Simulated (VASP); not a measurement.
Input of a VASP 6.6.1 run:

The input INCAR:

```
ALGO = Normal
EDIFF = 1E-6
ENCUT = 500
GGA = PE
GGA_COMPAT = F
ISIF = 2
ISMEAR = -1
LASPH = T
LCHARG = F
LREAL = F
LWAVE = F
NBANDS = 40
NELM = 120
PREC = Accurate
SIGMA = 0.0392
```

File KPOINTS:

```
k-points
0
Gamma
  6 6 6
```

Contents of POSCAR:

```
K2HBr6
1.0
    0.0000000000      5.0112034750      5.0112034750
    5.0112034750      0.0000000000      5.0112034750
    5.0112034750      5.0112034750      0.0000000000
K Br H
2 6 1
Direct
    0.2500000000      0.2500000000      0.2500000000
    0.7500000000      0.7500000000      0.7500000000
    0.7553021896      0.2446978104      0.2446978104
    0.2446978104      0.7553021896      0.2446978104
    0.2446978104      0.7553021896      0.7553021896
    0.7553021896      0.2446978104      0.7553021896
    0.2446978104      0.2446978104      0.7553021896
    0.7553021896      0.7553021896      0.2446978104
    0.0000000000      0.0000000000      0.0000000000
```

Potentials or basis: VASP PAW PBE potentials, release 64 (K_sv, Br, H).

The run is started by

```sh
$ cat potpaw_PBE.64/K_sv/POTCAR potpaw_PBE.64/Br/POTCAR potpaw_PBE.64/H/POTCAR > POTCAR
$ mpirun -np 1 vasp_std > vasp.out
```

(1) What does it give for the pressure?

(2) Predict the largest force.

(3) Estimate the band gap on the k mesh.

## Answers

(1) 0.0 GPa.

(2) 0.013 eV/Å.

(3) zero (an odd number of electrons rules out a gap without spin polarisation).

Caveat: an odd number of electrons without spin polarisation forces a metal; a magnetic or distorted state may lie lower.

The PBE single point behind this (9 atoms in its input) needed 3.6 min (wall time) on one MPI rank of Intel Xeon (Emerald Rapids). The host was shared, so the time is rough.
